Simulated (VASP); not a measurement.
# In (P6_3/mmc) in VASP: a series of runs, part 2 of 2

VASP 6.6.1.

**4. Single point, PBE+D3(BJ) (uniaxial strain along c: -4.5 %, then relaxed in part)**

INCAR

```
SYSTEM = In
PREC = Accurate ; ENCUT = 520
EDIFF = 1E-6 ; ISMEAR = 0
SIGMA = 0.1 ; LREAL = .False.
LASPH = .True. ; NELM = 80
ALGO = Fast ; ISIF = 2
LWAVE = .False. ; LCHARG = .False.
GGA = PE ; IVDW = 12
NBANDS = 20
```

KPOINTS

```
Automatic mesh
0
Gamma
  15 15 8
  0 0 0
```

POSCAR

```
In
1.0
    3.4093247364      0.0000000000      0.0000000000
   -1.7046623682      2.9525618315      0.0000000000
    0.0000000000      0.0000000000      5.2223377169
In
2
Direct
    0.3333333357      0.6666666643      0.2500000000
    0.6666666643      0.3333333357      0.7500000000
```

On the command line:

```
cat potpaw_PBE.64/In_d/POTCAR > POTCAR
mpirun -np 1 vasp_std > vasp.out
```

Wall time 78 s (1 thread of AMD EPYC 9R45 (Zen 5), shared host); peak memory 0.23 GiB.

The run converged. Its results:

```
Free energy                : -5.7609 eV
Pressure                   : 0.0 GPa
Band gap on the k mesh     : zero (bands 13 and 14 overlap by 6.94 eV)
Dispersion energy per atom : -0.337 eV
```

Stress tensor (GPa, compression positive):
```
-0.10  0.00  0.00
 0.00 -0.10  0.00
 0.00  0.00  0.33
```

Levels at points of the mesh, in eV from the Fermi level:
| k point | band 10 | band 11 | band 12 | band 13 | band 14 | band 15 | band 16 | band 17 |
| --- | --- | --- | --- | --- | --- | --- | --- | --- |
| (0.00, 0.00, 0.00) | -14.39 | -9.60 | -3.69 | -3.19 | 7.40 | 7.40 | 9.41 | 9.41 |
| (0.00, 0.00, 0.50) | -14.46 | -8.09 | -8.09 | 4.07 | 4.07 | 8.56 | 8.56 | 8.56 |

Caveat: the cell differs from its parent crystal (uniaxial strain along c: -4.5 %, then relaxed in part); spin-orbit coupling is left out, which moves the levels of the heavy elements.

**5. Single point, PBE+D3(BJ) (uniaxial strain along c: +4.5 %, then relaxed in part)**

INCAR

```
SYSTEM = In
  PREC = Accurate
  ENCUT = 520
  EDIFF = 1E-7
  ISMEAR = 0
  SIGMA = 0.1
  LREAL = .FALSE.
  LASPH = .TRUE.
  NELM = 60
  ALGO = Fast
  ISIF = 2
  LWAVE = .FALSE.
  LCHARG = .FALSE.
  GGA = PE
  IVDW = 12
  NBANDS = 20
```

KPOINTS

```
regular mesh
0
G
  15 15 8
  0 0 0
```

POSCAR

```
In
1.0
    3.2820412952      0.0000000000      0.0000000000
   -1.6410206476      2.8423311379      0.0000000000
    0.0000000000      0.0000000000      5.7144951980
In
2
Direct
    0.3333333312      0.6666666688      0.2500000000
    0.6666666688      0.3333333312      0.7500000000
```

Potentials or basis: VASP PAW PBE potentials, release 64 (In_d).

On the command line:

```
cat potpaw_PBE.64/In_d/POTCAR > POTCAR
mpirun -np 1 vasp_std > vasp.out
```

OUTCAR:

```text
SYSTEM = In
   PREC = Accurate
   ENCUT = 520
   EDIFF = 1E-7
   ISMEAR = 0
   LREAL = .FALSE.
   LASPH = .TRUE.
   NELM = 60
   ISIF = 2
   GGA = PE
   IVDW = 12
 IVDW          = 12

 ion  position               nearest neighbor table
   1  0.333  0.667  0.250-   2 3.43   2 3.43   2 3.43   2 3.43   2 3.43   2 3.43
   2  0.667  0.333  0.750-   1 3.43   1 3.43   1 3.43   1 3.43   1 3.43   1 3.43

  LATTYP: Found a hexagonal cell.
 ALAT       =     3.2820412952
 C/A-ratio  =     1.7411405537

  Lattice vectors:
[... 744 lines left out ...]

 Edisp (eV)   -0.66375

 E8    (eV) :    -0.3314

  FORCE on cell =-STRESS in cart. coord.  units (eV):
  Direction    XX          YY          ZZ          XY          YZ          ZX
  --------------------------------------------------------------------------------------
  -------------------------------------------------------------------------------------
  Total      -0.00582    -0.00582    -0.52248     0.00000     0.00000     0.00000
  in kB      -0.17485    -0.17485   -15.70296     0.00000     0.00000     0.00000
  external pressure =       -5.35 kB  Pullay stress =        0.00 kB

 VOLUME and BASIS-vectors are now :
 -----------------------------------------------------------------------------
  energy-cutoff  :      520.00
  volume of cell :       53.31
      direct lattice vectors                 reciprocal lattice vectors
     3.282041295  0.000000000  0.000000000     0.304688427  0.175911945  0.000000000
    -1.641020648  2.842331138  0.000000000     0.000000000  0.351823891  0.000000000
     0.000000000  0.000000000  5.714495198     0.000000000  0.000000000  0.174993585

 POSITION                                       TOTAL-FORCE (eV/Angst)
 -----------------------------------------------------------------------------------
     -0.00000      1.89489      1.42862        -0.000000     -0.000000      0.000000
      1.64102      0.94744      4.28587         0.000000      0.000000      0.000000
 -----------------------------------------------------------------------------------
    total drift:                               -0.000002      0.000001      0.000000

  FREE ENERGIE OF THE ION-ELECTRON SYSTEM (eV)
  ---------------------------------------------------
  free  energy   TOTEN  =        -5.7553246363 eV

  energy  without entropy=       -5.7494569872  energy(sigma->0) =       -5.75239081
```

OSZICAR:

```text
N       E                     dE             d eps       ncg     rms          rms(c)
DAV:   1     0.212626920143E+03    0.21263E+03   -0.13152E+04  5412   0.180E+03
DAV:   2     0.107958918193E+02   -0.20183E+03   -0.19787E+03  5460   0.377E+02
DAV:   3    -0.467017956061E+01   -0.15466E+02   -0.15369E+02  6196   0.119E+02
DAV:   4    -0.512047539441E+01   -0.45030E+00   -0.45005E+00  6604   0.223E+01
[... 10 lines left out ...]
RMM:  15    -0.509157933598E+01    0.70793E-06   -0.32135E-06  8028   0.144E-02    0.196E-02
RMM:  16    -0.509157914198E+01    0.19399E-06   -0.51902E-07  4437   0.600E-03    0.178E-02
RMM:  17    -0.509157869015E+01    0.45184E-06   -0.23722E-07  3617   0.554E-03    0.861E-03
RMM:  18    -0.509157843784E+01    0.25231E-06   -0.11326E-07  3146   0.310E-03    0.296E-03
RMM:  19    -0.509157838026E+01    0.57585E-07   -0.52632E-08  3177   0.262E-03
   1 F= -.57553246E+01 E0= -.57523908E+01  d E =-.586765E-02
```

stdout:

```text
POSCAR found type information on POSCAR In
 POSCAR found :  1 types and       2 ions
 scaLAPACK will be used
 LDA part: xc-table for (Slater+PW92), standard interpolation
 POSCAR, INCAR and KPOINTS ok, starting setup
 FFT: planning ... GRIDC
 FFT: planning ... GRID_SOFT
 FFT: planning ... GRID
 WAVECAR not read
 entering main loop
WARNING in EDDRMM: call to ZHEGV failed, returncode =   8  4     17
WARNING in EDDRMM: call to ZHEGV failed, returncode =   6  3     20
WARNING in EDDRMM: call to ZHEGV failed, returncode =   8  4     20
WARNING in EDDRMM: call to ZHEGV failed, returncode =   6  3     19
WARNING in EDDRMM: call to ZHEGV failed, returncode =   6  3     19
 num prob  num prob WARNING in EDDRMM: call to ZHEGV failed, returncode =   8  4     19
 num prob  num prob WARNING in EDDRMM: call to ZHEGV failed, returncode =   8  4     20
WARNING in EDDRMM: call to ZHEGV failed, returncode =   8  4     20
 num prob  num prob  num prob RMM:  16    -0.509157914198E+01    0.19399E-06   -0.51902E-07  4437   0.600E-03    0.178E-02
WARNING in EDDRMM: call to ZHEGV failed, returncode =   8  4     20
 num prob  num prob WARNING in EDDRMM: call to ZHEGV failed, returncode =   8  4     19
WARNING in EDDRMM: call to ZHEGV failed, returncode =   8  4     19
 num prob  num prob  num prob  num prob  num prob  num prob RMM:  18    -0.509157843784E+01    0.25231E-06   -0.11326E-07  3146   0.310E-03    0.296E-03
 num prob  num prob  num prob  num prob  num prob  num prob  num prob  num prob  num prob  num prob  num prob RMM:  19    -0.509157838026E+01    0.57585E-07   -0.52632E-08  3177   0.262E-03
```

It took 86 s on 1 thread of AMD EPYC 9R45 (Zen 5), shared host; peak memory 0.23 GiB.

Results:

| Property | Result |
| --- | --- |
| Free energy | -5.7553 eV |
| Pressure | -0.5 GPa |
| Band gap on the k mesh | zero (bands 13 and 14 overlap by 5.56 eV) |
| Dispersion energy per atom | -0.332 eV |

Stress tensor (GPa, compression positive):
```
-0.02  0.00  0.00
 0.00 -0.02  0.00
 0.00  0.00 -1.57
```

Levels at points of the mesh, in eV from the Fermi level:
```tsv
k point	band 11	band 12	band 13	band 14	band 15	band 16
(0.00, 0.00, 0.00)	-9.45	-5.01	-3.52	8.94	9.03	9.03
(0.00, 0.00, 0.50)	-8.20	-8.20	2.11	2.11	9.93	9.93
```

Caveat: the cell differs from its parent crystal (uniaxial strain along c: +4.5 %, then relaxed in part); spin-orbit coupling is left out, which moves the levels of the heavy elements.

**6. Single point, PBE+D3(BJ) (uniaxial strain along c: +4.5 %)**

INCAR

```
SYSTEM = In
PREC     = Accurate       ! precision mode
ENCUT    = 520            ! plane-wave cutoff, eV
EDIFF    = 1E-7           ! SCF threshold, eV
ISMEAR   = 0              ! smearing method
SIGMA    = 0.1            ! smearing width, eV
LREAL    = .False.        ! projectors in reciprocal space
LASPH    = .True.         ! aspherical terms in the spheres
NELM     = 60             ! most SCF steps
ALGO     = Fast           ! electronic algorithm
ISIF     = 2              ! what is computed and relaxed
LWAVE    = .False.        ! write WAVECAR
LCHARG   = .False.        ! write CHGCAR
GGA      = PE             ! functional
IVDW     = 12             ! dispersion correction
NBANDS   = 20             ! bands
```

KPOINTS

```
Automatic mesh
0
Gamma
  15 15 8
  0 0 0
```

POSCAR

```
In
1.0
    3.2913194342      0.0000000000      0.0000000000
   -1.6456597171      2.8503662420      0.0000000000
    0.0000000000      0.0000000000      5.7144951980
In
2
Direct
    0.3333333327      0.6666666673      0.2500000000
    0.6666666673      0.3333333327      0.7500000000
```

Potentials or basis: VASP PAW PBE potentials, release 64 (In_d).

On the command line:

```
cat potpaw_PBE.64/In_d/POTCAR > POTCAR
mpirun -np 1 vasp_std > vasp.out
```

OUTCAR:

```text
SYSTEM = In
   PREC = Accurate
   ENCUT = 520
   EDIFF = 1E-7
   ISMEAR = 0
   LREAL = .False.
   LASPH = .True.
   NELM = 60
   ISIF = 2
   GGA = PE
   IVDW = 12
 IVDW          = 12

 ion  position               nearest neighbor table
   1  0.333  0.667  0.250-   2 3.43   2 3.43   2 3.43   2 3.43   2 3.43   2 3.43
   2  0.667  0.333  0.750-   1 3.43   1 3.43   1 3.43   1 3.43   1 3.43   1 3.43

  LATTYP: Found a hexagonal cell.
 ALAT       =     3.2913194342
 C/A-ratio  =     1.7362323263

  Lattice vectors:

 A1 = (   3.2913194342,   0.0000000000,   0.0000000000)
 A2 = (  -1.6456597171,   2.8503662420,   0.0000000000)
 A3 = (   0.0000000000,   0.0000000000,   5.7144951980)

Analysis of symmetry for initial positions (statically):
=====================================================================
 Subroutine PRICEL returns:
 Original cell was already a primitive cell.

 Routine SETGRP: Setting up the symmetry group for a
 hexagonal supercell.

 Subroutine GETGRP returns: Found 24 space group operations
 (whereof 12 operations were pure point group operations)
 out of a pool of 24 trial point group operations.

The static configuration has the point symmetry D_3d.
 The point group associated with its full space group is D_6h.

Analysis of symmetry for dynamics (positions and initial velocities):
=====================================================================
 Subroutine PRICEL returns:
 Original cell was already a primitive cell.

 Routine SETGRP: Setting up the symmetry group for a
 hexagonal supercell.

 Subroutine GETGRP returns: Found 24 space group operations
 (whereof 12 operations were pure point group operations)
 out of a pool of 24 trial point group operations.

The dynamic configuration has the point symmetry D_3d.
 The point group associated with its full space group is D_6h.

 Subroutine INISYM returns: Found 24 space group operations
[... 111 lines left out ...]
   EFERMI =   0.00;   METHOD = LEGACY
   ISMEAR =     0;   SIGMA  =   0.10  broadening in eV -4-tet -1-fermi 0-gaus
   EFERMI_NEDOS =   21; number of points for ismear=-14 and -15
   IALGO  =     68    algorithm
   IMIX   =      4    mixing-type and parameters
     AMIX     =   0.40;   BMIX     =  1.00
     AMIX_MAG =   1.60;   BMIX_MAG =  1.00
  volume/ion in A,a.u.               =      26.81       180.89
  Fermi-wavevector in a.u.,A,eV,Ry     =   1.286223  2.430610 22.509081  1.654371
  Thomas-Fermi vector in A             =   2.418311
   LORBIT       =      0    0 simple, 1 ext, 2 COOP (PROOUT), +10 PAW based schemes
   GGA     = PE    functional components
   LHFCALC =     F    Hartree Fock is set to
   AEXX    =    0.0000 exact exchange contribution
   IVDW    =    12    specifies the selected vdW correction
   LEPSILON=     F    determine dielectric tensor
   LRPA    =     F    only Hartree local field effects (RPA)
 non-spin polarized calculation
 RMM-DIIS sequential band-by-band and
 Gauss-broadening in eV      SIGMA  =   0.10
  energy-cutoff  :      520.00
  volume of cell :       53.61
 maximum number of plane-waves:      1464
   NGX = 13   NGY = 13   NGZ = 21

 number of electron      26.0000016 magnetization

 Free energy of the ion-electron system (eV)
  ---------------------------------------------------
  ext. energy  EPLUGINS =         0.00000000
  ---------------------------------------------------
  free energy    TOTEN  =        -5.09526433 eV

  energy without entropy =       -5.08930763  energy(sigma->0) =       -5.09228598

 E-fermi :   7.2761     XC(G=0): -10.1367

 val. band max:        7.2732066561   @ k =   0.2667   0.2000   0.3750
 cond. band min:       7.3049343838   @ k =   0.3333   0.2667   0.3750
 fundamental gap:      0.0317277277
 Fermi energy:         7.2760849318

 k-point     1 :       0.0000    0.0000    0.0000
  band No.  band energies     occupation
      1      -7.4318      2.00000
      2      -7.4091      2.00000
      3      -7.3461      2.00000
      4      -7.3461      2.00000
      5      -7.3250      2.00000
      6      -7.3250      2.00000
[... 541 lines left out ...]
     19      14.0714      0.00000
     20      19.8827      0.00000

 [... further k-points ...]

------------------------ aborting loop because EDIFF is reached ----------------------------------------

 Edisp (eV)   -0.65988

 E8    (eV) :    -0.3294

  FORCE on cell =-STRESS in cart. coord.  units (eV):
  Direction    XX          YY          ZZ          XY          YZ          ZX
  --------------------------------------------------------------------------------------
  -------------------------------------------------------------------------------------
  Total      -0.10178    -0.10178    -0.57389     0.00000    -0.00000     0.00000
  in kB      -3.04163    -3.04163   -17.15115     0.00000    -0.00000     0.00000
  external pressure =       -7.74 kB  Pullay stress =        0.00 kB

 VOLUME and BASIS-vectors are now :
 -----------------------------------------------------------------------------
  energy-cutoff  :      520.00
  volume of cell :       53.61
      direct lattice vectors                 reciprocal lattice vectors
     3.291319434  0.000000000  0.000000000     0.303829519  0.175416054  0.000000000
    -1.645659717  2.850366242  0.000000000     0.000000000  0.350832109  0.000000000
     0.000000000  0.000000000  5.714495198     0.000000000  0.000000000  0.174993585

 POSITION                                       TOTAL-FORCE (eV/Angst)
 -----------------------------------------------------------------------------------
     -0.00000      1.90024      1.42862        -0.000000     -0.000000      0.000000
      1.64566      0.95012      4.28587         0.000000      0.000000      0.000000
 -----------------------------------------------------------------------------------
    total drift:                               -0.000000      0.000000      0.000000

  FREE ENERGIE OF THE ION-ELECTRON SYSTEM (eV)
  ---------------------------------------------------
  free  energy   TOTEN  =        -5.7551451072 eV

  energy  without entropy=       -5.7491884083  energy(sigma->0) =       -5.75216676
```

Wall time 87 s (1 thread of AMD EPYC 9R45 (Zen 5), shared host); peak memory 0.23 GiB.

What came out:

```
Free energy                : -5.7551 eV
Pressure                   : -0.8 GPa
Band gap on the k mesh     : zero (bands 13 and 14 overlap by 5.56 eV)
Dispersion energy per atom : -0.330 eV
```

Stress tensor (GPa, compression positive):
```
-0.30  0.00  0.00
 0.00 -0.30  0.00
 0.00  0.00 -1.72
```

Caveat: the cell differs from its parent crystal (uniaxial strain along c: +4.5 %); spin-orbit coupling is left out, which moves the levels of the heavy elements.

**7. The runs side by side**

```tsv
cell	further INCAR settings	gap on the mesh (eV)	pressure (GPa)
a = 3.316, b = 3.316, c = 5.550 Å, angles 90.0, 90.0, 120.0°, 2 atoms	ALGO = Fast; EDIFF = 1e-07; NBANDS = 20	none	-0.3
a = 3.316, b = 3.316, c = 5.550 Å, angles 90.0, 90.0, 120.0°, 2 atoms	ALGO = Fast; EDIFF = 1e-06; NBANDS = 20	none	-0.4
a = 3.409, b = 3.409, c = 5.222 Å, angles 90.0, 90.0, 120.0°, 2 atoms	ALGO = Fast; EDIFF = 1e-06; NBANDS = 20	none	0.0
a = 3.282, b = 3.282, c = 5.714 Å, angles 90.0, 90.0, 120.0°, 2 atoms	ALGO = Fast; EDIFF = 1e-07; NBANDS = 20	none	-0.5
a = 3.291, b = 3.291, c = 5.714 Å, angles 90.0, 90.0, 120.0°, 2 atoms	ALGO = Fast; EDIFF = 1e-07; NBANDS = 20	none	-0.8
```

Alike in all rows: task single point; level PBE+D3(BJ); potentials or basis VASP PAW PBE potentials, release 64 (In_d); no spin polarisation; k mesh 15 × 15 × 8; cutoff (eV) 520; smearing gaussian 0.1 eV.

Caveats: spin-orbit coupling is left out, which moves the levels of the heavy elements.

Absolute energies hang on the potentials; compare differences alone.

The gap in the log of VASP goes by the Fermi energy; the results here count the filled bands.